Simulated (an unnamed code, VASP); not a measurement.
TaN: VASP beside the unnamed code

```
Ta N
1.0
     3.13384    0.00000    0.00000
    -1.56692    2.71398    0.00000
     0.00000    0.00000    6.08922
Ta N
2 2
Direct
  0.33333 0.66667 0.03137
  0.66667 0.33333 0.53137
  0.33333 0.66667 0.35363
  0.66667 0.33333 0.85363
```

Alike in both runs: functional r2SCAN; k mesh 12 × 12 × 6; occupations gaussian, width 0.01 eV; no spin polarisation.

The unnamed code relaxed the structure, and its values are those at the end. VASP's run is a single point on that final structure, the one shown.

|  | VASP | unnamed code |
| --- | --- | --- |
| version | VASP 6.6.1 | unnamed code |
| potentials or method | VASP PAW PBE potentials, release 64 (Ta_sv_GW, N) | scalar-relativistic, plane waves, PAW |
| plane-wave cutoff (eV) | 770 | 500 |
| valence electrons in the cell | 36 | 36 |

The unnamed code gave:

- gap on the k mesh at the Fermi level (eV): none
- pressure (GPa): 0.0
- rms of the force components (eV/Å): 0.003

Q: Which values does VASP return?

A: gap on the k mesh at the Fermi level (eV): none; pressure (GPa): 0.2; rms of the force components (eV/Å): 0.020.

VASP's potentials were made for PBE, not for r2SCAN. A gap of «none» marks a metal or a gap that the smearing closes.

Neither program's run includes spin-orbit coupling.

How long it took:

- unnamed code: 24 s of wall time on 2 threads of an AMD EPYC 7B13 (Zen 3), started by `dft run input.yaml --threads 2 --pin off --max-ram 5120MiB --backend cpu --events-out ev --progress --plain --runs-dir out`.

Each run was timed once on a host shared with other jobs, which can slow it. The unnamed code's time covers its whole relaxation, of 4 steps. The unnamed code was a development build. These times show the scale of the cost.
